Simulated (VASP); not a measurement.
Input of a VASP 6.6.1 run:

File INCAR:

```
SYSTEM = ScRu3
ALGO     = Normal         ! electronic algorithm
EDIFF    = 1E-6           ! SCF threshold, eV
ENCUT    = 520            ! plane-wave cutoff, eV
GGA      = PE             ! functional
ISIF     = 2              ! what is computed and relaxed
ISMEAR   = -1             ! smearing method
IVDW     = 13             ! dispersion correction
LASPH    = .TRUE.         ! aspherical terms in the spheres
LCHARG   = .FALSE.        ! write CHGCAR
LREAL    = .FALSE.        ! projectors in reciprocal space
LWAVE    = .FALSE.        ! write WAVECAR
NBANDS   = 34             ! bands
NELM     = 100            ! most SCF steps
PREC     = Accurate       ! precision mode
SIGMA    = 0.1            ! smearing width, eV
```

File KPOINTS:

```
k-points
0
G
  6 6 6
  0 0 0
```

The input POSCAR:

```
ScRu3
1.0
    3.8967029291      0.0000000000      0.0000000000
    0.0000000000      3.8967029291      0.0000000000
    0.0000000000      0.0000000000      3.8967029291
Sc Ru
1 3
Direct
    0.0000000000      0.0000000000      0.0000000000
    0.0000000000      0.5000000000      0.5000000000
    0.5000000000      0.0000000000      0.5000000000
    0.5000000000      0.5000000000      0.0000000000
```

Potentials or basis: VASP PAW PBE potentials, release 64 (Sc_sv, Ru_pv).

Command:

```sh
$ cat potpaw_PBE.64/Sc_sv/POTCAR potpaw_PBE.64/Ru_pv/POTCAR > POTCAR
$ mpirun -np 1 vasp_std > vasp.out
```

(1) What does it give for the band gap on the k mesh?

(2) Estimate the pressure.

(3) Estimate the dispersion energy per atom.

Answers

(1) zero (an odd number of electrons rules out a gap without spin polarisation).

(2) 0.3 GPa.

(3) -0.472 eV.

The PBE+D4 single point behind this (4 atoms in its input) needed 23 s of wall time on one MPI rank of AMD EPYC 9R45 (Zen 5). The host was shared, so the time is rough.
